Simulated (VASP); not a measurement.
Set up this calculation in VASP 6.6.1, as the native input.

- Task: single point
- Functional: PBE
- Potentials or basis: VASP PAW PBE potentials, release 64 (Re, S)
- Cutoff: 520 eV
- k mesh: 12 × 12 × 12
- Occupations: gaussian, width 0.05 eV
- Spin: collinear spin
- Starting moments: [0.05, 0.0] μB
- Dipole correction: no
- Further INCAR settings: ALGO = Normal; EDIFF = 1e-07; NBANDS = 18

The structure of ReS lies in POSCAR:

```
ReS
1.0
    0.0000000000      2.6527847878      2.6527847878
    2.6527847878      0.0000000000      2.6527847878
    2.6527847878      2.6527847878      0.0000000000
Re S
1 1
Direct
    0.0000000000      0.0000000000      0.0000000000
    0.2500000000      0.2500000000      0.2500000000
```

One way to write it, as run:

INCAR

```
SYSTEM = ReS
PREC = Accurate ; ENCUT = 520
EDIFF = 1E-7 ; ISMEAR = 0
SIGMA = 0.05 ; LREAL = .False.
LASPH = .True. ; NELM = 150
ALGO = Normal ; ISIF = 2
LWAVE = .False. ; LCHARG = .False.
ISPIN = 2 ; MAGMOM = 0.05 0
LORBIT = 11 ; LMAXMIX = 4
GGA = PE ; NBANDS = 18
```

KPOINTS

```
regular mesh
0
Gamma
  12 12 12
  0 0 0
```

Potentials or basis: VASP PAW PBE potentials, release 64 (Re, S).

Run with:

```console
$ cat potpaw_PBE.64/Re/POTCAR potpaw_PBE.64/S/POTCAR > POTCAR
$ mpirun -np 1 vasp_std > vasp.out
```

Results of the run:

```json
{
 "Pressure": "-5.4 GPa",
 "Net moment": "0.06 μB per cell",
 "Site moments": "Re +0.05; S -0.00 μB",
 "Valence electrons inside the program's atomic spheres": "Re 6.04; S 3.66"
}
```

Caveat: the cell stands under tension.

It took 75 s on 1 thread of AMD EPYC 9R45 96-Core Processor (Zen 5), on a shared host, peak memory 0.19 GiB.
